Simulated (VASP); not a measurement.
Here is a VASP 6.6.1 calculation.

Contents of INCAR:

```
SYSTEM = Ir
  PREC = Accurate
  ENCUT = 520
  EDIFF = 1E-6
  ISMEAR = 1
  SIGMA = 0.1
  LREAL = .False.
  LASPH = .True.
  NELM = 60
  ALGO = Normal
  ISIF = 2
  LWAVE = .False.
  LCHARG = .False.
  NBANDS = 16
```

The input KPOINTS:

```
regular mesh
0
Gamma
  3 14 4
  0 0 0
```

POSCAR

```
Ir
1.0
   12.2384552500      0.0000000000      0.0000000000
    0.0000000000      2.2334312600      0.0000000000
    0.0000000000      0.0000000000      7.1930008000
Ir
2
Direct
    0.2499999998      0.0000000000      0.1639883997
    0.7500000002      0.0000000000      0.8360116003
```

Potentials or basis: VASP PAW LDA potentials, release 64 (Ir).

The run is started by

```sh
$ cat potpaw_LDA.64/Ir/POTCAR > POTCAR
$ mpirun -np 1 vasp_std > vasp.out
```

(1) Predict the band gap on the k mesh.

(2) Predict the pressure.

Answers

(1) zero (bands 9 and 10 overlap by 3.47 eV).

(2) 0.5 GPa.

Caveat: spin-orbit coupling is left out, which moves the levels of the heavy elements.

Cost: the LDA single point behind this (2 atoms in its input) took 2.2 min (wall time) on one MPI rank of AMD EPYC 7R13 (Zen 3). The host was shared with other jobs.
